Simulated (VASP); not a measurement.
# Cu3Ni2 (P6_3/mmc) in VASP: single point with PBE

Aim: the single point of Cu3Ni2 with PBE.

All numbers are computed with VASP 6.6.1; they aren't measurements. Logs are shortened: lines on timing, memory, paths and dates and some standing lists are left out, and cuts for length are marked.

**1. The cell of the first run**

It takes space group P6_3/mmc (No. 194, hexagonal). The conventional cell has a = 2.575 Å, b = 2.575 Å, c = 20.351 Å, α = 90.00°, β = 90.00°, γ = 120.00°. Cu (site symmetry 3m) has 3 Ni at 2.52 Å and 9 Cu at 2.52 to 2.57 Å within 3.3 Å. Cu (site symmetry -6m2) has 6 Ni at 2.52 Å and 6 Cu at 2.57 Å within 3.3 Å. Within 3.3 Å of Ni (site symmetry 3m) lie 6 Cu at 2.52 Å and 6 Ni at 2.57 Å.

**2. Single point, PBE, collinear spin, ferromagnetic start**

The input, INCAR:

```
PREC     = Accurate       # precision mode
ENCUT    = 520            # plane-wave cutoff, eV
EDIFF    = 1E-6           # SCF threshold, eV
ISMEAR   = 0              # smearing method
SIGMA    = 0.1            # smearing width, eV
LREAL    = F              # projectors in reciprocal space
LASPH    = T              # aspherical terms in the spheres
NELM     = 150            # most SCF steps
ALGO     = Normal         # electronic algorithm
ISIF     = 2              # what is computed and relaxed
LWAVE    = F              # write WAVECAR
LCHARG   = T              # write CHGCAR
ISPIN    = 2              # spin polarisation
MAGMOM   = 0 0 0 0 0 0 2 2 2 2 # initial moments
LORBIT   = 11             # projections on sites
LMAXMIX  = 4              # l up to which the mixer works
GGA      = PE             # functional
LELF     = T              # ELF
LVHAR    = T            
NBANDS   = 68             # bands
```

The input, KPOINTS:

```
Automatic mesh
0
Gamma
  6 6 1
```

The input, POSCAR:

```
Cu3Ni2
1.0
    2.5748069400      0.0000000000      0.0000000000
   -1.2874034700      2.2298482200      0.0000000000
    0.0000000000      0.0000000000     20.3514987400
Cu Ni
6 4
Direct
    0.3333333300      0.6666666700      0.9500000000
    0.3333333300      0.6666666700      0.5500000000
    0.3333333300      0.6666666700      0.7500000000
    0.6666666700      0.3333333300      0.0500000000
    0.6666666700      0.3333333300      0.2500000000
    0.6666666700      0.3333333300      0.4500000000
    0.3333333300      0.6666666700      0.1500000000
    0.3333333300      0.6666666700      0.3500000000
    0.6666666700      0.3333333300      0.6500000000
    0.6666666700      0.3333333300      0.8500000000
```

Potentials or basis: VASP PAW PBE potentials, release 64 (Cu, Ni).

Launch:

```sh
> cat potpaw_PBE.64/Cu/POTCAR potpaw_PBE.64/Ni/POTCAR > POTCAR
> mpirun -np 1 vasp_std > vasp.out
```

OUTCAR:

```text
PREC = Accurate
   ENCUT = 520
   EDIFF = 1E-6
   ISMEAR = 0
   LREAL = F
   LASPH = T
   NELM = 150
   ISIF = 2
   ISPIN = 2
   LORBIT = 11
   GGA = PE

 ion  position               nearest neighbor table
   1  0.333  0.667  0.950-   4 2.52  10 2.52   4 2.52  10 2.52   4 2.52  10 2.52
   2  0.333  0.667  0.550-   6 2.52   9 2.52   6 2.52   9 2.52   6 2.52   9 2.52
   3  0.333  0.667  0.750-   9 2.52  10 2.52   9 2.52  10 2.52   9 2.52  10 2.52
   4  0.667  0.333  0.050-   1 2.52   7 2.52   1 2.52   7 2.52   1 2.52   7 2.52
   5  0.667  0.333  0.250-   7 2.52   8 2.52   7 2.52   8 2.52   7 2.52   8 2.52
   6  0.667  0.333  0.450-   2 2.52   8 2.52   2 2.52   8 2.52   2 2.52   8 2.52
   7  0.333  0.667  0.150-   4 2.52   5 2.52   4 2.52   5 2.52   4 2.52   5 2.52
   8  0.333  0.667  0.350-   5 2.52   6 2.52   5 2.52   6 2.52   5 2.52   6 2.52
   9  0.667  0.333  0.650-   2 2.52   3 2.52   2 2.52   3 2.52   2 2.52   3 2.52
  10  0.667  0.333  0.850-   1 2.52   3 2.52   1 2.52   3 2.52   1 2.52   3 2.52

  LATTYP: Found a hexagonal cell.
 ALAT       =     2.5748069400
 C/A-ratio  =     7.9040872633

  Lattice vectors:

 A1 = (   2.5748069400,   0.0000000000,   0.0000000000)
 A2 = (  -1.2874034700,   2.2298482200,   0.0000000000)
 A3 = (   0.0000000000,   0.0000000000,  20.3514987400)

Analysis of symmetry for initial positions (statically):
=====================================================================
 Subroutine PRICEL returns:
 Original cell was already a primitive cell.

 Routine SETGRP: Setting up the symmetry group for a
 hexagonal supercell.

 Subroutine GETGRP returns: Found 24 space group operations
 (whereof 12 operations were pure point group operations)
 out of a pool of 24 trial point group operations.

The static configuration has the point symmetry D_3d.
 The point group associated with its full space group is D_6h.

Analysis of symmetry for dynamics (positions and initial velocities):
=====================================================================
 Subroutine PRICEL returns:
 Original cell was already a primitive cell.

 Routine SETGRP: Setting up the symmetry group for a
 hexagonal supercell.

 Subroutine GETGRP returns: Found 24 space group operations
 (whereof 12 operations were pure point group operations)
 out of a pool of 24 trial point group operations.

The dynamic configuration has the point symmetry D_3d.
 The point group associated with its full space group is D_6h.

Analysis of structural, dynamic, and magnetic symmetry:
=====================================================================
 Subroutine PRICEL returns:
 Original cell was already a primitive cell.

 Routine SETGRP: Setting up the symmetry group for a
 hexagonal supercell.

 Subroutine GETGRP returns: Found 24 space group operations
 (whereof 12 operations were pure point group operations)
 out of a pool of 24 trial point group operations.

The overall configuration has the point symmetry D_3d.
 The point group associated with its full space group is D_6h.

 Subroutine INISYM returns: Found 24 space group operations
 (whereof 12 operations are pure point group operations),
 and found     1 'primitive' translations

----------------------------------------------------------------------------------------

                                     Primitive cell

  volume of cell :     116.8467

  direct lattice vectors                    reciprocal lattice vectors
     2.574806940  0.000000000  0.000000000     0.388378633  0.224230508  0.000000000
    -1.287403470  2.229848220  0.000000000     0.000000000  0.448461017  0.000000000
     0.000000000  0.000000000 20.351498740     0.000000000  0.000000000  0.049136430

  length of vectors
     2.574806940  2.574806940 20.351498740     0.448461017  0.448461017  0.049136430

  position of ions in fractional coordinates (direct lattice)
     0.333333330  0.666666670  0.950000000
     0.333333330  0.666666670  0.550000000
     0.333333330  0.666666670  0.750000000
     0.666666670  0.333333330  0.050000000
     0.666666670  0.333333330  0.250000000
     0.666666670  0.333333330  0.450000000
     0.333333330  0.666666670  0.150000000
     0.333333330  0.666666670  0.350000000
     0.666666670  0.333333330  0.650000000
     0.666666670  0.333333330  0.850000000

  ion indices of the primitive-cell ions
   primitive index   ion index
                 1           1
                 2           2
                 3           3
                 4           4
                 5           5
                 6           6
                 7           7
                 8           8
                 9           9
                10          10

[... 29 lines left out ...]
  0.166667 -0.000000  0.000000      6.000000
  0.333333  0.000000  0.000000      6.000000
  0.500000 -0.000000  0.000000      3.000000
  0.166667  0.166667  0.000000      6.000000
  0.333333  0.166667  0.000000     12.000000
  0.333333  0.333333  0.000000      2.000000
   k-points           NKPTS =      7   k-points in BZ     NKDIM =      7   number of bands    NBANDS=     68
   number of dos      NEDOS =    301   number of ions     NIONS =     10
   total plane-waves  NPLWV =  64000
   dimension x,y,z NGX =    20 NGY =   20 NGZ =  160
   dimension x,y,z NGXF=    40 NGYF=   40 NGZF=  320
   ions per type =               6   4
   NGX,Y,Z   is equivalent  to a cutoff of  12.91, 12.91, 13.07 a.u.
   NGXF,Y,Z  is equivalent  to a cutoff of  25.83, 25.83, 26.14 a.u.
 SYSTEM =  unknown system
   PREC   = accura    normal or accurate (medium, high low for compatibility)
   ISTART =      0    job   : 0-new  1-cont  2-samecut
   ICHARG =      2    charge: 1-file 2-atom 10-const
   ISPIN  =      2    spin polarized calculation?
   LNONCOLLINEAR =      F non collinear calculations
   LSORBIT =      F    spin-orbit coupling
   LASPH  =      T    aspherical Exc in radial PAW
   ENCUT  =  520.0 eV  38.22 Ry    6.18 a.u.   4.79  4.79 37.84*2*pi/ulx,y,z
   NELM   =    150;   NELMIN=  2; NELMDL= -5     # of ELM steps
   EDIFF  = 0.1E-05   stopping-criterion for ELM
   LREAL  =      F    real-space projection
   EDIFFG = 0.1E-04   stopping-criterion for IOM
   NSW    =      0    number of steps for IOM
   IBRION =     -1    ionic relax: 0-MD 1-quasi-New 2-CG
   NFREE  =      0    steps in history (QN), initial steepest desc. (CG)
   ISIF   =      2    stress and relaxation
   ISYM   =      2    0-nonsym 1-usesym 2-fastsym
   POTIM  = 0.5000    time-step for ionic-motion
   TEBEG  =    0.0;   TEEND  =   0.0 temperature during run
   PSTRESS=    0.0 pullay stress
   NELECT =     106.0000    total number of electrons
   NUPDOWN=      -1.0000    fix difference up-down
   EMIN   =  10.00;   EMAX   =-10.00  energy-range for DOS
   EFERMI =   0.00;   METHOD = LEGACY
   ISMEAR =     0;   SIGMA  =   0.10  broadening in eV -4-tet -1-fermi 0-gaus
   EFERMI_NEDOS =   21; number of points for ismear=-14 and -15
   IALGO  =     38    algorithm
   IMIX   =      4    mixing-type and parameters
     AMIX     =   0.40;   BMIX     =  1.00
     AMIX_MAG =   1.60;   BMIX_MAG =  1.00
  volume/ion in A,a.u.               =      11.68        78.85
  Fermi-wavevector in a.u.,A,eV,Ry     =   1.584789  2.994816 34.171778  2.511555
  Thomas-Fermi vector in A             =   2.684353
   LORBIT       =     11    0 simple, 1 ext, 2 COOP (PROOUT), +10 PAW based schemes
   GGA     = PE    functional components
   LHFCALC =     F    Hartree Fock is set to
   AEXX    =    0.0000 exact exchange contribution
   IVDW    =     0    specifies the selected vdW correction
   LEPSILON=     F    determine dielectric tensor
   LRPA    =     F    only Hartree local field effects (RPA)
 spin polarized calculation
 Gauss-broadening in eV      SIGMA  =   0.10
  energy-cutoff  :      520.00
  volume of cell :      116.85
 maximum number of plane-waves:      3176
 NGX is ok and might be reduce to    20

 number of electron     105.9999992 magnetization       0.3187257

 number of electron     105.9999992 magnetization      -0.1288238

 Free energy of the ion-electron system (eV)
  ---------------------------------------------------
  ext. energy  EPLUGINS =         0.00000000
  ---------------------------------------------------
  free energy    TOTEN  =       -44.02151899 eV

  energy without entropy =      -43.99563597  energy(sigma->0) =      -44.00857748

 E-fermi :   7.9923     XC(G=0): -12.7974

 val. band max:        7.9648239312   @ k =   0.5000  -0.0000   0.0000
 cond. band min:       8.0098913708   @ k =   0.1667   0.1667   0.0000
 fundamental gap:      0.0450674395
 Fermi energy:         7.9922925071

 spin component 1

 k-point     1 :       0.0000    0.0000    0.0000
  band No.  band energies     occupation
      1      -1.1490      1.00000
      2      -0.9177      1.00000
      3      -0.5618      1.00000
      4       0.1864      1.00000
      5       0.6053      1.00000
      6       1.7553      1.00000
[... 465 lines left out ...]
     64      12.9540      0.00000
     65      13.3736      0.00000
 Fermi energy:         7.9922925071

 spin component 2

 k-point     1 :       0.0000    0.0000    0.0000
  band No.  band energies     occupation
      1      -1.1461      1.00000
      2      -0.9147      1.00000
      3      -0.5587      1.00000
      4       0.1895      1.00000
      5       0.6085      1.00000
      6       1.7591      1.00000
[... 465 lines left out ...]
     64      12.9509      0.00000
     65      13.3648      0.00000
 [bands above 65 left out]

------------------------ aborting loop because EDIFF is reached ----------------------------------------

  FORCE on cell =-STRESS in cart. coord.  units (eV):
  Direction    XX          YY          ZZ          XY          YZ          ZX
  --------------------------------------------------------------------------------------
  -------------------------------------------------------------------------------------
  Total       -3.9843785     -3.9843785      2.2478916      0.0000000      0.0000000      0.0000000
  in kB      -54.6329689    -54.6329689     30.8226222      0.0000000      0.0000000      0.0000000
  external PRESSURE =     -26.1477719 kB  Pullay stress =       0.0000000 kB

 VOLUME and BASIS-vectors are now :
 -----------------------------------------------------------------------------
  energy-cutoff  :      520.00
  volume of cell :      116.85
      direct lattice vectors                 reciprocal lattice vectors
     2.574806940  0.000000000  0.000000000     0.388378633  0.224230508  0.000000000
    -1.287403470  2.229848220  0.000000000     0.000000000  0.448461017  0.000000000
     0.000000000  0.000000000 20.351498740     0.000000000  0.000000000  0.049136430

 POSITION                                       TOTAL-FORCE (eV/Angst)
 -----------------------------------------------------------------------------------
     -0.00000      1.48657     19.33392        -0.000000      0.000000     -0.320969
     -0.00000      1.48657     11.19332        -0.000000      0.000000      0.320969
     -0.00000      1.48657     15.26362        -0.000000     -0.000000      0.000000
      1.28740      0.74328      1.01757         0.000000     -0.000000      0.320969
      1.28740      0.74328      5.08787         0.000000      0.000000      0.000000
      1.28740      0.74328      9.15817         0.000000      0.000000     -0.320969
     -0.00000      1.48657      3.05272        -0.000000      0.000000     -0.072360
     -0.00000      1.48657      7.12302        -0.000000     -0.000000      0.072360
      1.28740      0.74328     13.22847         0.000000     -0.000000     -0.072360
      1.28740      0.74328     17.29877         0.000000     -0.000000      0.072360
 -----------------------------------------------------------------------------------
    total drift:                               -0.000005      0.000003     -0.000002

  FREE ENERGIE OF THE ION-ELECTRON SYSTEM (eV)
  ---------------------------------------------------
  free  energy   TOTEN  =       -44.0215189916 eV

  energy  without entropy=      -43.9956359714  energy(sigma->0) =      -44.00857748

 total charge

# of ion       s       p       d       tot
------------------------------------------
    1        0.447   0.386   9.173  10.007
    2        0.447   0.386   9.173  10.007
    3        0.447   0.386   9.169  10.002
    4        0.447   0.386   9.173  10.007
    5        0.447   0.386   9.169  10.002
    6        0.447   0.386   9.173  10.007
    7        0.460   0.412   8.358   9.229
    8        0.460   0.412   8.358   9.229
    9        0.460   0.412   8.358   9.229
   10        0.460   0.412   8.358   9.229
--------------------------------------------------
tot          4.522   3.964  88.462  96.948

 magnetization (x)

# of ion       s       p       d       tot
------------------------------------------
    1        0.000   0.001   0.001   0.002
    2        0.000   0.001   0.001   0.002
    3        0.001   0.001   0.001   0.002
    4        0.000   0.001   0.001   0.002
    5        0.001   0.001   0.001   0.002
    6        0.000   0.001   0.001   0.002
    7        0.000   0.001  -0.039  -0.038
    8        0.000   0.001  -0.039  -0.038
    9        0.000   0.001  -0.039  -0.038
   10        0.000   0.001  -0.039  -0.038
--------------------------------------------------
tot          0.004   0.010  -0.151  -0.138
```

It took 3.7 min on 1 thread of Intel Xeon Platinum 8488C (Sapphire Rapids), shared host; peak memory 0.32 GiB.

Results:

```yaml
Free_energy: -44.0215 eV
Pressure: -2.6 GPa
Largest_force: 0.321 eV/Å
Net_moment: -0.13 μB per cell
Site_moments: Cu +0.00; Ni -0.04 μB
Valence_electrons_inside_the_program's_atomic_spheres: Cu 10.01, 10.00 (each value once); Ni 9.23
```

Forces on the atoms (eV/Å):
```
Cu   0.000  0.000 -0.321
Cu   0.000  0.000  0.321
Cu   0.000  0.000  0.000
Cu   0.000  0.000  0.321
Cu   0.000  0.000  0.000
Cu   0.000  0.000 -0.321
Ni   0.000  0.000 -0.072
Ni   0.000  0.000  0.072
Ni   0.000  0.000 -0.072
Ni   0.000  0.000  0.072
```

Levels at points of the mesh, in eV from the Fermi level:
Spin up:
```tsv
k point	band 53	band 54	band 55	band 56	band 57	band 58
(0.00, 0.00, 0.00)	-0.46	-0.46	-0.46	-0.44	-0.44	-0.44
(0.50, 0.00, 0.00)	0.47	0.49	0.54	1.02	1.65	1.75
```
Spin down:
```tsv
k point	band 51	band 52	band 53	band 54	band 55	band 56	band 57	band 58	band 59	band 60
(0.00, 0.00, 0.00)	-1.27	-0.49	-0.49	-0.49	-0.49	-0.47	-0.47	-0.46	-0.46	-0.37
(0.50, 0.00, 0.00)	0.21	0.24	0.47	0.49	0.54	1.02	1.64	1.75	2.18	2.21
```

Caveat: the k points lie up to 0.47 Å⁻¹ apart; the moments typed at the start vanished in this run.
